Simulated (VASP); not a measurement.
Input of a VASP 6.6.1 run:

File INCAR:

```
PREC = Accurate
ENCUT = 400
EDIFF = 1E-6
ISMEAR = 1
SIGMA = 0.1
LREAL = F
LASPH = T
NELM = 120
ALGO = Normal
ISIF = 2
LWAVE = F
LCHARG = F
LDIPOL = T
IDIPOL = 3
DIPOL = 0.5 0.5 0.490
GGA = PE
NBANDS = 56
GGA_COMPAT = F
NELMDL = -8
```

Contents of KPOINTS:

```
regular mesh
0
Gamma
  15 15 1
```

File POSCAR:

```
TiAg
1.0
    2.9361876875      0.0000000000      0.0000000000
   -1.4680938438      2.5428131277      0.0000000000
    0.0000000000      0.0000000000     29.0839259378
Ti Ag
4 4
Direct
    0.3333333333      0.6666666667      0.2062995214
    0.6666666667      0.3333333333      0.2804006852
    0.3333333333      0.6666666667      0.3639696852
    0.6666666667      0.3333333333      0.4402105121
    0.6666666667      0.3333333333      0.5331858883
    0.3333333333      0.6666666667      0.6168147089
    0.0000000000      1.0000000000      0.6989069355
    0.6666666667      0.3333333333      0.7810489155
```

Potentials or basis: VASP PAW PBE potentials, release 64 (Ti_sv, Ag).

Run with:

```console
$ cat potpaw_PBE.64/Ti_sv/POTCAR potpaw_PBE.64/Ag/POTCAR > POTCAR
$ mpirun -np 1 vasp_std > vasp.out
```

(1) Estimate the band gap on the k mesh.

(2) Estimate the largest force.

Answers

(1) zero (bands 46 and 47 overlap by 0.89 eV).

(2) 0.013 eV/Å.

Timing: the PBE single point behind this (8 atoms in its input) took 16 min of wall time on one MPI rank of Intel Xeon 8259CL. The host was shared, so the time is rough.
